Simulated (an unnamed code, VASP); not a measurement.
**Ga5B in VASP and in the unnamed code**

```
CELL_PARAMETERS angstrom
5.36198 0.00000 0.00000
-2.68099 4.64361 0.00000
0.00000 0.00000 4.66789
ATOMIC_POSITIONS crystal
Ga 0.66667 0.33333 0.00000
Ga 0.50000 0.00000 0.50000
Ga 0.50000 0.50000 0.50000
Ga 0.00000 0.50000 0.50000
Ga 0.33333 0.66667 0.00000
B 0.00000 0.00000 0.00000
```

Change from the starting cell: species swapped into the SrPd5 type (P6/mmm, No. 191).

Alike in both runs: functional PBE; k mesh 6 × 6 × 4; occupations gaussian, width 0.1 eV; no spin polarisation.

The unnamed code relaxed the structure, and its values are those at the end. VASP's run is a single point on that final structure, the one shown.

```csv
,VASP,unnamed code
version,VASP 6.6.1,unnamed code
potentials or method,"VASP PAW PBE potentials, release 64 (Ga_d, B)","scalar-relativistic, plane waves, PAW"
plane-wave cutoff (eV),520,420
valence electrons in the cell,68,68
```

|  | VASP | unnamed code | unnamed code less VASP |
| --- | --- | --- | --- |
| gap on the k mesh at the Fermi level (eV) | none | none | - |
| pressure (GPa) | 0.1 | 0.0 | -0.09 |

A gap of «none» marks a metal or a gap that the smearing closes. With one functional, cell and mesh, what is left measures potentials, basis and numerics.

Cost of the runs:

- unnamed code: 22 s of wall time on 1 thread of an Intel Xeon Platinum 8488C (Sapphire Rapids), started by `dft run input.yaml --threads 1 --pin off --max-ram 2560MiB --backend cpu --events-out ev --progress --plain --runs-dir out`.

Each run was timed once on a host shared with other jobs, which can slow it. The unnamed code's time covers its whole relaxation, of 5 steps. The unnamed code was a development build. These times show the scale of the cost.
